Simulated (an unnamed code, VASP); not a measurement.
# Si3Ge in VASP and in the unnamed code

```
Si Ge
1.0
    -2.76618    2.76618    5.53357
     2.76618   -2.76618    5.53357
     2.76618    2.76618   -5.53357
Si Ge
6 2
Direct
  0.50000 0.50000 0.00000
  0.61682 0.62500 0.49182
  0.13318 0.12500 0.50818
  0.25000 0.75000 0.50000
  0.87500 0.38318 0.00818
  0.37500 0.86682 0.99182
  0.00000 0.00000 0.00000
  0.75000 0.25000 0.50000
```

Alike in both runs: functional PBE; k mesh 10 × 10 × 10; occupations gaussian, width 0.02 eV; no spin polarisation.

The unnamed code relaxed the structure, and its values are those at the end. VASP's run is a single point on that final structure, the one shown.

```csv
,VASP,unnamed code
version,VASP 6.6.1,unnamed code
potentials or method,"VASP PAW PBE potentials, release 64 (Si, Ge_d)","scalar-relativistic, plane waves, PAW"
plane-wave cutoff (eV),520,420
valence electrons in the cell,52,52
```

VASP gave:

- gap on the k mesh at the Fermi level (eV): 0.60
- least direct gap on the mesh (eV): 0.67
- pressure (GPa): -0.1

What did the unnamed code give for the same quantities?

gap on the k mesh at the Fermi level (eV): 0.59; least direct gap on the mesh (eV): 0.67; pressure (GPa): 0.0.

Time and hardware:

- unnamed code: 59 s of wall time on 1 thread of an Intel Xeon 6975P-C (Granite Rapids), started by `dft run input.yaml --threads 1 --pin off --max-ram 2560MiB --backend cpu --events-out ev --progress --plain --runs-dir out`.

Each run was timed once on a host shared with other jobs, which can slow it. The unnamed code's time covers its whole relaxation, of 2 steps. The unnamed code was a development build.
